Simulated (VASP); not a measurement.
# HPt6 in VASP: single point with PBE

Aim: the single point of HPt6 with PBE.

All numbers are computed with VASP 6.6.1; they aren't measurements. Logs are shortened: lines on timing, memory, paths and dates and some standing lists are left out, and cuts for length are marked.

## Step 1: The cell of the first run

The cell holds a slab with vacuum, 14 atoms: a = 5.615 Å, b = 5.615 Å, c = 22.620 Å, α = 90.00°, β = 90.00°, γ = 120.00°.

## Step 2: Single point, PBE

File INCAR:

```
PREC = Accurate
ENCUT = 520
EDIFF = 1E-7
ISMEAR = 0
SIGMA = 0.1
LREAL = F
LASPH = T
NELM = 100
ALGO = Normal
ISIF = 2
LWAVE = F
LCHARG = F
LDIPOL = T
IDIPOL = 3
DIPOL = 0.5 0.5 0.304
GGA = PE
NBANDS = 74
```

File KPOINTS:

```
Automatic mesh
0
Gamma
  6 6 1
```

File POSCAR:

```
HPt6
1.0
    5.6145835605      0.0000000000      0.0000000000
   -2.8072917802      4.8623719950      0.0000000000
    0.0000000000      0.0000000000     22.6197373747
Pt H
12 2
Direct
    0.3333333333      0.1666666667      0.1768367127
    0.3333333333      0.6666666667      0.1768367127
    0.8333333333      0.1666666667      0.1768367127
    0.8333333333      0.6666666667      0.1768367127
    0.1666666667      0.3333333333      0.2789580515
    0.1666666667      0.8333333333      0.2789580515
    0.6666666667      0.3333333333      0.2789580515
    0.6666666667      0.8333333333      0.2789580515
    0.0000000000      0.0000000000      0.3810715055
    0.0000000000      0.5000000000      0.3810715055
    0.5000000000      0.0000000000      0.3810715055
    0.5000000000      0.5000000000      0.3810715055
    0.2165800971      0.4331601942      0.4575533837
    0.2834199029      0.5668398058      0.4575533837
```

Potentials or basis: VASP PAW PBE potentials, release 64 (Pt, H).

On the command line:

```sh
$ cat potpaw_PBE.64/Pt/POTCAR potpaw_PBE.64/H/POTCAR > POTCAR
$ mpirun -np 1 vasp_std > vasp.out
```

OUTCAR:

```text
PREC = Accurate
   ENCUT = 520
   EDIFF = 1E-7
   ISMEAR = 0
   LREAL = F
   LASPH = T
   NELM = 100
   ISIF = 2
   GGA = PE

 ion  position               nearest neighbor table
   1  0.333  0.167  0.177-   2 2.81   2 2.81   4 2.81   4 2.81   3 2.81   3 2.81   5 2.82   6 2.82
                             7 2.82
   2  0.333  0.667  0.177-   1 2.81   1 2.81   3 2.81   3 2.81   4 2.81   4 2.81   6 2.82   5 2.82
                             8 2.82
   3  0.833  0.167  0.177-   4 2.81   4 2.81   2 2.81   2 2.81   1 2.81   1 2.81   7 2.82   8 2.82
                             5 2.82
   4  0.833  0.667  0.177-   3 2.81   3 2.81   1 2.81   1 2.81   2 2.81   2 2.81   8 2.82   7 2.82
                             6 2.82
   5  0.167  0.333  0.279-   6 2.81   6 2.81   8 2.81   8 2.81   7 2.81   7 2.81   9 2.82  12 2.82
                            10 2.82   1 2.82   2 2.82   3 2.82
   6  0.167  0.833  0.279-   5 2.81   5 2.81   7 2.81   7 2.81   8 2.81   8 2.81  10 2.82  11 2.82
                             9 2.82   2 2.82   1 2.82   4 2.82
   7  0.667  0.333  0.279-   8 2.81   8 2.81   6 2.81   6 2.81   5 2.81   5 2.81  11 2.82  10 2.82
                            12 2.82   3 2.82   4 2.82   1 2.82
   8  0.667  0.833  0.279-   7 2.81   7 2.81   5 2.81   5 2.81   6 2.81   6 2.81  12 2.82   9 2.82
                            11 2.82   4 2.82   3 2.82   2 2.82
   9  0.000  0.000  0.381-  10 2.81  10 2.81  12 2.81  12 2.81  11 2.81  11 2.81   5 2.82   8 2.82
                             6 2.82
  10  0.000  0.500  0.381-   9 2.81   9 2.81  11 2.81  11 2.81  12 2.81  12 2.81   6 2.82   7 2.82
                             5 2.82
  11  0.500  0.000  0.381-  12 2.81  12 2.81  10 2.81  10 2.81   9 2.81   9 2.81   7 2.82   6 2.82
                             8 2.82
  12  0.500  0.500  0.381-  11 2.81  11 2.81   9 2.81   9 2.81  10 2.81  10 2.81   8 2.82   5 2.82
                             7 2.82
  13  0.217  0.433  0.458-  14 0.65
  14  0.283  0.567  0.458-  13 0.65

  LATTYP: Found a hexagonal cell.
 ALAT       =     5.6145835605
 C/A-ratio  =     4.0287471245

  Lattice vectors:

 A1 = (   5.6145835605,   0.0000000000,   0.0000000000)
 A2 = (  -2.8072917802,   4.8623719950,   0.0000000000)
 A3 = (   0.0000000000,   0.0000000000,  22.6197373747)

Analysis of symmetry for initial positions (statically):
=====================================================================
 Subroutine PRICEL returns:
 Original cell was already a primitive cell.

 Routine SETGRP: Setting up the symmetry group for a
 hexagonal supercell.

 Subroutine GETGRP returns: Found  2 space group operations
 (whereof  2 operations were pure point group operations)
 out of a pool of 24 trial point group operations.

The static configuration has the point symmetry C_1h.

Analysis of symmetry for dynamics (positions and initial velocities):
=====================================================================
 Subroutine PRICEL returns:
 Original cell was already a primitive cell.

 Routine SETGRP: Setting up the symmetry group for a
 hexagonal supercell.

 Subroutine GETGRP returns: Found  2 space group operations
 (whereof  2 operations were pure point group operations)
 out of a pool of 24 trial point group operations.

The dynamic configuration has the point symmetry C_1h.

 Subroutine INISYM returns: Found  2 space group operations
 (whereof  2 operations are pure point group operations),
 and found     1 'primitive' translations

----------------------------------------------------------------------------------------

                                     Primitive cell

  volume of cell :     617.5232

  direct lattice vectors                    reciprocal lattice vectors
     5.614583560  0.000000000  0.000000000     0.178107599  0.102830470  0.000000000
    -2.807291780  4.862371995  0.000000000     0.000000000  0.205660941  0.000000000
     0.000000000  0.000000000 22.619737375     0.000000000  0.000000000  0.044209178

  length of vectors
     5.614583560  5.614583560 22.619737375     0.205660941  0.205660941  0.044209178

  position of ions in fractional coordinates (direct lattice)
     0.333333333  0.166666667  0.176836713
     0.333333333  0.666666667  0.176836713
[... 55 lines left out ...]

 Following reciprocal coordinates:
            Coordinates               Weight
  0.000000  0.000000  0.000000      1.000000
  0.166667  0.000000  0.000000      4.000000
  0.000000  0.166667  0.000000      2.000000
  0.333333  0.000000  0.000000      4.000000
  0.000000  0.333333  0.000000      2.000000
  0.500000  0.000000  0.000000      2.000000
  0.000000  0.500000  0.000000      1.000000
  0.166667  0.166667  0.000000      4.000000
 -0.333333  0.166667  0.000000      2.000000
  0.333333  0.166667  0.000000      4.000000
 -0.166667  0.500000  0.000000      4.000000
  0.500000  0.333333  0.000000      4.000000
  0.333333  0.333333  0.000000      2.000000
   k-points           NKPTS =     13   k-points in BZ     NKDIM =     13   number of bands    NBANDS=     74
   number of dos      NEDOS =    301   number of ions     NIONS =     14
   total plane-waves  NPLWV = 296352
   dimension x,y,z NGX =    42 NGY =   42 NGZ =  168
   dimension x,y,z NGXF=    84 NGYF=   84 NGZF=  336
   ions per type =              12   2
   NGX,Y,Z   is equivalent  to a cutoff of  12.44, 12.44, 12.35 a.u.
   NGXF,Y,Z  is equivalent  to a cutoff of  24.87, 24.87, 24.69 a.u.
 SYSTEM =  unknown system
   PREC   = accura    normal or accurate (medium, high low for compatibility)
   ISTART =      0    job   : 0-new  1-cont  2-samecut
   ICHARG =      2    charge: 1-file 2-atom 10-const
   ISPIN  =      1    spin polarized calculation?
   LNONCOLLINEAR =      F non collinear calculations
   LSORBIT =      F    spin-orbit coupling
   LASPH  =      T    aspherical Exc in radial PAW
   ENCUT  =  520.0 eV  38.22 Ry    6.18 a.u.  10.44 10.44 42.06*2*pi/ulx,y,z
   NELM   =    100;   NELMIN=  2; NELMDL= -5     # of ELM steps
   EDIFF  = 0.1E-06   stopping-criterion for ELM
   LREAL  =      F    real-space projection
   EDIFFG = 0.1E-05   stopping-criterion for IOM
   NSW    =      0    number of steps for IOM
   IBRION =     -1    ionic relax: 0-MD 1-quasi-New 2-CG
   NFREE  =      0    steps in history (QN), initial steepest desc. (CG)
   ISIF   =      2    stress and relaxation
   ISYM   =      2    0-nonsym 1-usesym 2-fastsym
   POTIM  = 0.5000    time-step for ionic-motion
   TEBEG  =    0.0;   TEEND  =   0.0 temperature during run
   PSTRESS=    0.0 pullay stress
   NELECT =     122.0000    total number of electrons
   NUPDOWN=      -1.0000    fix difference up-down
   EMIN   =  10.00;   EMAX   =-10.00  energy-range for DOS
   EFERMI =   0.00;   METHOD = LEGACY
   ISMEAR =     0;   SIGMA  =   0.10  broadening in eV -4-tet -1-fermi 0-gaus
   EFERMI_NEDOS =   21; number of points for ismear=-14 and -15
   IALGO  =     38    algorithm
   IMIX   =      4    mixing-type and parameters
     AMIX     =   0.40;   BMIX     =  1.00
     AMIX_MAG =   1.60;   BMIX_MAG =  1.00
  volume/ion in A,a.u.               =      44.11       297.66
  Fermi-wavevector in a.u.,A,eV,Ry     =   0.953477  1.801811 12.369314  0.909119
  Thomas-Fermi vector in A             =   2.082136
   LORBIT       =      0    0 simple, 1 ext, 2 COOP (PROOUT), +10 PAW based schemes
   GGA     = PE    functional components
   LHFCALC =     F    Hartree Fock is set to
   AEXX    =    0.0000 exact exchange contribution
   IVDW    =     0    specifies the selected vdW correction
   LEPSILON=     F    determine dielectric tensor
   LRPA    =     F    only Hartree local field effects (RPA)
 non-spin polarized calculation
 Gauss-broadening in eV      SIGMA  =   0.10
  energy-cutoff  :      520.00
  volume of cell :      617.52
 maximum number of plane-waves:     16729
 NGX is ok and might be reduce to    42

 dipolmoment           0.000000      0.000000      0.012250 electrons x Angstroem

 number of electron     121.9999984 magnetization

 dipolmoment           0.000000      0.000000     -0.106934 electrons x Angstroem

 Free energy of the ion-electron system (eV)
  ---------------------------------------------------
  ext. energy  EPLUGINS =         0.00000000
  ---------------------------------------------------
  free energy    TOTEN  =       -74.00033446 eV

  energy without entropy =      -73.84026878  energy(sigma->0) =      -73.92030162

 E-fermi :  -0.5614     XC(G=0):  -4.9360

 val. band max:       -0.5647634473   @ k =   0.3333   0.0000   0.0000
 cond. band min:      -0.5600787554   @ k =   0.5000   0.0000   0.0000
 fundamental gap:      0.0046846919
 Fermi energy:        -0.5614465360

 k-point     1 :       0.0000    0.0000    0.0000
  band No.  band energies     occupation
      1      -9.6834      2.00000
      2      -8.9291      2.00000
      3      -7.4585      2.00000
      4      -7.0896      2.00000
      5      -6.7530      2.00000
      6      -6.7450      2.00000
[... 977 lines left out ...]
     72       4.3725      0.00000
     73       4.4972      0.00000
 [bands above 73 left out]

------------------------ aborting loop because EDIFF is reached ----------------------------------------

 vacuum level on the upper side and lower side of the slab       (xc-potential included)        -0.388         0.291

  FORCE on cell =-STRESS in cart. coord.  units (eV):
  Direction    XX          YY          ZZ          XY          YZ          ZX
  --------------------------------------------------------------------------------------
  -------------------------------------------------------------------------------------
  Total      -17.4076868    -12.9647844      0.6367020     -0.0000000     -0.3152120     -0.0000000
  in kB      -45.1646197    -33.6374132      1.6519370     -0.0000000     -0.8178243     -0.0000000
  external PRESSURE =     -25.7166986 kB  Pullay stress =       0.0000000 kB

 VOLUME and BASIS-vectors are now :
 -----------------------------------------------------------------------------
  energy-cutoff  :      520.00
  volume of cell :      617.52
      direct lattice vectors                 reciprocal lattice vectors
     5.614583560  0.000000000  0.000000000     0.178107599  0.102830470  0.000000000
    -2.807291780  4.862371995  0.000000000     0.000000000  0.205660941  0.000000000
     0.000000000  0.000000000 22.619737375     0.000000000  0.000000000  0.044209178

 POSITION                                       TOTAL-FORCE (eV/Angst)
 -----------------------------------------------------------------------------------
      1.40365      0.81040      4.00000         0.015137     -0.010945      0.024778
     -0.00000      3.24158      4.00000         0.000000      0.011816      0.060581
      4.21094      0.81040      4.00000        -0.015137     -0.010945      0.024778
      2.80729      3.24158      4.00000         0.000000      0.025642      0.085467
      0.00000      1.62079      6.30996        -0.000000     -0.072626     -0.235518
     -1.40365      4.05198      6.30996         0.014160      0.042541     -0.046712
      2.80729      1.62079      6.30996         0.000000      0.075935      0.062657
      1.40365      4.05198      6.30996        -0.014160      0.042541     -0.046712
      0.00000      0.00000      8.61974        -0.000000     -0.241450     -0.191967
     -1.40365      2.43119      8.61974        -0.369774     -0.001915     -0.103709
      2.80729      0.00000      8.61974         0.000000      0.163957     -0.173453
      1.40365      2.43119      8.61974         0.369774     -0.001915     -0.103709
      0.00000      2.10619     10.34974        -0.000000     -6.278171      0.322697
      0.00000      2.75619     10.34974         0.000000      6.255534      0.320822
 -----------------------------------------------------------------------------------
    total drift:                               -0.000000      0.000066     -0.000121

  FREE ENERGIE OF THE ION-ELECTRON SYSTEM (eV)
  ---------------------------------------------------
  free  energy   TOTEN  =       -74.0003344579 eV

  energy  without entropy=      -73.8402687778  energy(sigma->0) =      -73.92030162

 vacuum level on the upper side and lower side of the slab         4.506         5.209
```

Wall time 75 min (1 thread of Intel Xeon 8259CL, shared host); peak memory 0.9 GiB.

Results:

```yaml
Free_energy: -74.0003 eV
Largest_force: 6.286 eV/Å
Band_gap_on_the_k_mesh: zero (bands 61 and 62 overlap by 0.76 eV)
```

Forces on the atoms (eV/Å):
```
Pt   0.015 -0.011  0.025
Pt   0.000  0.012  0.061
Pt  -0.015 -0.011  0.025
Pt   0.000  0.026  0.085
Pt   0.000 -0.073 -0.236
Pt   0.014  0.043 -0.047
Pt   0.000  0.076  0.063
Pt  -0.014  0.043 -0.047
Pt   0.000 -0.241 -0.192
Pt  -0.370 -0.002 -0.104
Pt   0.000  0.164 -0.173
Pt   0.370 -0.002 -0.104
H    0.000 -6.278  0.323
H    0.000  6.256  0.321
```

Caveat: spin-orbit coupling is left out, which moves the levels of the heavy elements.
